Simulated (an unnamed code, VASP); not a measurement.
**MgS in VASP and in the unnamed code**

```
CELL_PARAMETERS angstrom
0.00000 2.59084 2.54980
2.59084 0.00000 2.54980
2.59084 2.59084 0.00000
ATOMIC_POSITIONS crystal
Mg 0.00000 0.00000 0.00000
S 0.50000 0.50000 0.50000
```

Change from the starting cell: strained cell.

Alike in both runs: task relaxation of the atoms; functional LDA; k mesh 6 × 6 × 6; occupations gaussian, width 0.02 eV; no spin polarisation.

|  | VASP | unnamed code |
| --- | --- | --- |
| version | VASP 6.6.1 | unnamed code |
| potentials or method | VASP PAW LDA potentials, release 64 (Mg, S), cutoff 520 eV | scalar-relativistic, plane waves, PAW |
| valence electrons in the cell | 8 | 16 |

|  | VASP | unnamed code | unnamed code less VASP |
| --- | --- | --- | --- |
| gap on the k mesh at the Fermi level, each at its own relaxed structure (eV) | 2.54 | 2.54 | +0.002 |

LDA's correlation is that of Perdew and Zunger in VASP and of Perdew and Wang (1992) in the unnamed code. VASP's potentials hold 8 valence electrons a cell and the unnamed code's 16, so a difference there can come from the potentials and not from the codes. The unnamed code's warnings: stress scf threshold loose.

Noted on VASP's run: the relaxation stopped at its first step, so nothing moved.

Run times:

- unnamed code: 0.66 s of wall time on 4 threads of an Intel Xeon Platinum 8259CL (Skylake/Cascade Lake), started by `dft run input.yaml --threads 4 --pin off --max-ram 10240MiB --backend cpu --events-out ev --progress --plain --runs-dir out`.

Each run was timed once on a host shared with other jobs, which can slow it. The unnamed code's time covers its whole relaxation. The unnamed code was a development build. These times show the scale of the cost.
